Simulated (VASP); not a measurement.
P (a cell with a defect): single point with PBE+D3(BJ)

The system is P (a cell with a defect).

```
P
1.0
     4.81452   -2.40726    4.81474
    -2.40726   -4.81452   -4.81474
     2.40726    4.81452   -4.81474
P
19
Direct
  0.20103 0.79921 0.40164
  0.19999 0.55086 0.14913
  0.00135 0.74110 0.76025
  0.99594 0.49877 0.49666
  0.01585 0.26252 0.25332
  0.99594 0.99928 0.99718
  0.80667 0.94748 0.35919
  0.79576 0.69847 0.09898
  0.60004 0.89371 0.69600
  0.60671 0.65664 0.45007
  0.60004 0.40404 0.20633
  0.40494 0.60488 0.80359
  0.38339 0.34172 0.54167
  0.40494 0.10135 0.30006
  0.20103 0.29939 0.90182
  0.19046 0.05235 0.63810
  0.81340 0.45861 0.85479
  0.79576 0.19678 0.59729
  0.42009 0.89284 0.02724
```

| Item | Value |
| --- | --- |
| Program | VASP 6.6.1 |
| Task | single point |
| Functional | PBE |
| Dispersion | D3(BJ) |
| Potentials or basis | VASP PAW PBE potentials, release 64 (P) |
| Cutoff | 520 eV |
| k mesh | 4 × 4 × 4 |
| Occupations | gaussian, width 0.1 eV |
| Spin | no spin polarisation |
| Dipole correction | no |
| Further INCAR settings | LREAL = Auto; ALGO = Normal; EDIFF = 1e-06; NBANDS = 62 |

```yaml
Pressure: -0.7 GPa
Largest_force: 0.514 eV/Å
Band_gap_on_the_k_mesh: zero (an odd number of electrons rules out a gap without spin polarisation)
Dispersion_energy_per_atom: -0.480 eV
```

Forces on the atoms (eV/Å):
```
P    0.011 -0.016  0.011
P   -0.012 -0.141  0.000
P    0.010  0.038  0.000
P   -0.016 -0.040  0.001
P    0.026 -0.039  0.000
P   -0.016 -0.040 -0.001
P    0.034 -0.036  0.000
P   -0.015 -0.012  0.004
P    0.004 -0.029  0.028
P   -0.033 -0.023  0.000
P    0.004 -0.029 -0.028
P    0.018 -0.020  0.021
P   -0.041 -0.036  0.000
P    0.018 -0.020 -0.021
P    0.011 -0.016 -0.011
P   -0.007 -0.034  0.000
P    0.021 -0.009  0.000
P   -0.015 -0.012 -0.004
P   -0.005  0.514  0.000
```

Stress tensor (GPa, compression positive):
```
-0.81 -0.27  0.00
-0.27 -1.85  0.00
 0.00  0.00  0.60
```

Levels at points of the mesh, in eV from the Fermi level:
```
           k point  band 43  band 44  band 45  band 46  band 47  band 48  band 49  band 50  band 51  band 52
(0.00, 0.00, 0.00)    -1.59    -1.14    -1.04    -0.95    -0.83    -0.62    -0.54    -0.42    -0.40     1.42
(0.50, 0.00, 0.00)    -1.14    -0.91    -0.88    -0.83    -0.23    -0.02     0.15     0.34     0.82     0.83
(0.00, 0.50, 0.50)    -1.20    -0.76    -0.71    -0.65    -0.23     0.20     0.22     0.35     0.62     0.96
(0.00, 0.50, 0.00)    -1.49    -1.31    -1.08    -0.77    -0.19     0.15     0.33     0.77     0.90     1.33
(0.00, 0.00, 0.50)    -1.53    -1.32    -1.14    -0.73    -0.15     0.34     0.37     0.76     0.97     1.09
(0.50, 0.50, 0.50)    -0.92    -0.68    -0.18    -0.15     0.29     0.44     0.50     0.62     0.67     1.01
```

It took 8.6 min on 1 thread of Intel(R) Xeon(R) Platinum 8488C (Sapphire Rapids), with other jobs on the host, peak memory 0.5 GiB.

Caveat: an odd number of electrons without spin polarisation forces a metal; a magnetic or distorted state may lie lower.
